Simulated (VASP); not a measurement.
Wanted: the native input for a VASP 6.6.1 run.

```yaml
Task: relaxation of cell and atoms
Functional: PBE
Potentials_or_basis: VASP PAW PBE potentials, release 64 (Be, Cd, Cu)
Cutoff: 600 eV
k_mesh: 10 × 10 × 10
Occupations: gaussian, width 0.1 eV
Spin: no spin polarisation
Dipole_correction: no
Further_INCAR_settings: ALGO = Normal; EDIFF = 1e-06; IBRION = 2; EDIFFG = -0.01; NSW = 100; ISIF = 3
```

The structure of BeCdCu3 lies in POSCAR:

```
BeCdCu3
1.0
    4.1310710965      0.0000000000      0.0000000000
    0.0000000000      4.1310710965      0.0000000000
    0.0000000000      0.0000000000      4.1310710965
Be Cd Cu
1 1 3
Direct
    0.0000000000      0.0000000000      0.0000000000
    0.5000000000      0.5000000000      0.5000000000
    0.5000000000      0.0000000000      0.0000000000
    0.0000000000      0.5000000000      0.0000000000
    0.0000000000      0.0000000000      0.5000000000
```

The cell was built from a structure type or drawn by symmetry, and may not be a known phase.

One way to write it, as run:

INCAR

```
  PREC = Accurate
  ENCUT = 600
  EDIFF = 1E-6
  ISMEAR = 0
  SIGMA = 0.1
  LREAL = F
  LASPH = T
  NELM = 100
  ALGO = Normal
  ISIF = 3
  LWAVE = F
  LCHARG = F
  GGA = PE
  IBRION = 2
  NSW = 100
  EDIFFG = -0.01
```

KPOINTS

```
regular mesh
0
Gamma
  10 10 10
```

Potentials or basis: VASP PAW PBE potentials, release 64 (Be, Cd, Cu).

Launch:

```bash
$ cat potpaw_PBE.64/Be/POTCAR potpaw_PBE.64/Cd/POTCAR potpaw_PBE.64/Cu/POTCAR > POTCAR
$ mpirun -np 1 vasp_std > vasp.out
```

Results of the run:

The pressure after relaxing is 0.0 GPa and the band gap on the k mesh is zero (an odd number of electrons rules out a gap without spin polarisation).

Caveat: the relaxation stopped at its first step, so nothing moved.

It took 59 s on 1 thread of Intel(R) Xeon(R) 6975P-C (Granite Rapids), on a shared host, peak memory 0.29 GiB.
